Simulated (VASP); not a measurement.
Crystal: NaWF3.

```
CELL_PARAMETERS angstrom
4.09985 0.00000 0.00000
-2.04993 3.55057 0.00000
0.00000 0.00000 5.37868
ATOMIC_POSITIONS crystal
Na 0.00000 0.00000 0.50000
W 0.00000 0.00000 0.00000
F 0.50000 0.00000 0.50000
F 0.00000 0.50000 0.50000
F 0.50000 0.50000 0.50000
```

The cell was generated, and may not be a known phase.

| Quantity | Value |
| --- | --- |
| Program | VASP 6.6.1 |
| Task | relaxation of cell and atoms |
| Functional | PBE |
| Potentials or basis | VASP PAW PBE potentials, release 64 (Na_pv, W_sv, F) |
| Cutoff | 600 eV |
| k mesh | 6 × 6 × 4 |
| Occupations | gaussian, width 0.1 eV |
| Spin | collinear spin |
| Starting moments | [0.01, 4.1, 0.56, 0.56, 0.56] μB |

At the start: pressure 16.7 GPa; volume 15.66 Å³/atom.

Task: Where does the relaxation end?

Result: Over 10 steps the energy falls by 307.4 meV/atom and the volume is 22.11 Å³/atom (+41.2 %); space group P6/mmm (No. 191, to 0.1 Å) before and after; moment 6.76 μB per cell.

The path:
```
step  energy change (eV)  largest force (eV/Å)  pressure (GPa)  volume (Å³)
   1              0.0000                0.0000           16.67        78.30
   2             -1.4223                0.0000            3.26        98.18
   3             -1.4864                0.0000            1.82       102.29
   4             -1.5020                0.0000           -0.59       110.84
   5             -1.5129                0.0000            0.29       107.39
   6             -1.5125                0.0000            0.48       106.75
   7             -1.5260                0.0000            0.40       107.65
   8             -1.5357                0.0000            0.33       109.15
   9             -1.5359                0.0000            0.32       109.39
  10             -1.5372                0.0000            0.02       110.53
```

Final structure:
```
CELL_PARAMETERS angstrom
4.63335 0.00000 0.00000
-2.31668 4.01260 0.00000
0.00000 0.00000 5.94508
ATOMIC_POSITIONS crystal
Na 0.00000 0.00000 0.50000
W 0.00000 0.00000 0.00000
F 0.50000 0.00000 0.50000
F 0.00000 0.50000 0.50000
F 0.50000 0.50000 0.50000
```

Caveat: the volume moved by over 15 % at a fixed basis, so the end points are rough.

Run time: the PBE cell relaxation behind this (5 atoms in its input) took 9.8 min (wall time) on one MPI rank of AMD EPYC 9R45 (Zen 5). Launch command: `mpirun -np 1 vasp_std > vasp.out`. The host was shared with other jobs.
